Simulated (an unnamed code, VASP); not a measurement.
## One calculation of SiO2, two programs

```
Si O
1.0
     0.00000    4.71626    7.36278
     2.35958    0.00000    7.36278
     2.35958    4.71626    0.00000
Si O
4 8
Direct
  0.93677 0.93677 0.56323
  0.68677 0.68677 0.31323
  0.31323 0.31323 0.68677
  0.56323 0.56323 0.93677
  0.06344 0.43656 0.06344
  0.43656 0.06344 0.43656
  0.81344 0.18656 0.81344
  0.18656 0.81344 0.18656
  0.12500 0.62500 0.62500
  0.62500 0.62500 0.62500
  0.62500 0.62500 0.12500
  0.62500 0.12500 0.62500
```

Alike in both runs: task relaxation of cell and atoms; functional PBEsol; k mesh 7 × 7 × 7; occupations fermi-dirac, width 0.05 eV; no spin polarisation.

```csv
,VASP,unnamed code
version,VASP 6.6.1,unnamed code
potentials or method,"VASP PAW PBE potentials, release 64 (Si, O)",unnamed-code PAW
plane-wave cutoff (eV),600,420
valence electrons in the cell,64,64
```

The unnamed code gave:

- gap on the k mesh at the Fermi level, each at its own relaxed structure (eV): 5.62
- relaxed volume (Å³/atom): 13.81
- relaxed length of the cell vector where the two differ most in proportion (Å): 7.759

Q: Which values does VASP return?

A: gap on the k mesh at the Fermi level, each at its own relaxed structure (eV): 5.61; relaxed volume (Å³/atom): 13.84; relaxed length of the cell vector where the two differ most in proportion (Å): 7.767.

VASP's potentials were made for PBE, not for PBEsol.

Noted on the unnamed code's run: odd divisions of the mesh miss points on the zone boundary, where band edges often lie, so the gap on the mesh can be too wide; the plane-wave basis is chosen anew once the cell has moved, so the energies of steps on either side of that aren't comparable.

How long it took:

- unnamed code: 35 s of wall time on 4 threads of an Intel Xeon Platinum 8488C (Sapphire Rapids), started by `dft run input.yaml --threads 4 --pin off --max-ram 11264MiB --backend cpu --events-out ev --progress --plain --runs-dir out`.

Each time is that of a single run on a host shared with other jobs, which can slow it. The unnamed code's time covers its whole relaxation, of 7 steps. The unnamed code was a development build. These times show the scale of the cost.
